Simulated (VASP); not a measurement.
Here is a VASP 6.6.1 calculation.

File INCAR:

```
PREC = Accurate
ENCUT = 600
EDIFF = 1E-6
ISMEAR = 0
SIGMA = 0.02
LREAL = False
LASPH = True
NELM = 120
ALGO = Normal
ISIF = 2
LWAVE = False
LCHARG = False
GGA = CA
NBANDS = 24
GGA_COMPAT = False
```

File KPOINTS:

```
regular mesh
0
Gamma
  8 8 6
```

The input POSCAR:

```
CaO
1.0
    3.3286108764      0.0000000000      0.0000000000
    0.0000000000      3.3286108764      0.0000000000
    0.0000000000      0.0000000000      4.7073666649
Ca O
2 2
Direct
    0.0000000000      0.0000000000      0.0000000000
    0.5000000000      0.5000000000      0.5000000000
    0.5000000000      0.5000000000      0.0000000000
    0.0000000000      0.0000000000      0.5000000000
```

Potentials or basis: VASP PAW LDA potentials, release 64 (Ca_sv, O).

Run with:

```console
$ cat potpaw_LDA.64/Ca_sv/POTCAR potpaw_LDA.64/O/POTCAR > POTCAR
$ mpirun -np 1 vasp_std > vasp.out
```

Estimate the pressure.

0.9 GPa.

What does it give for the band gap on the k mesh?

3.42 eV.

A k mesh can miss the band edges.

The LDA single point behind this (4 atoms in its input) took 93 s of wall time on one MPI rank of Intel Xeon 8481C. The host was shared with other jobs.
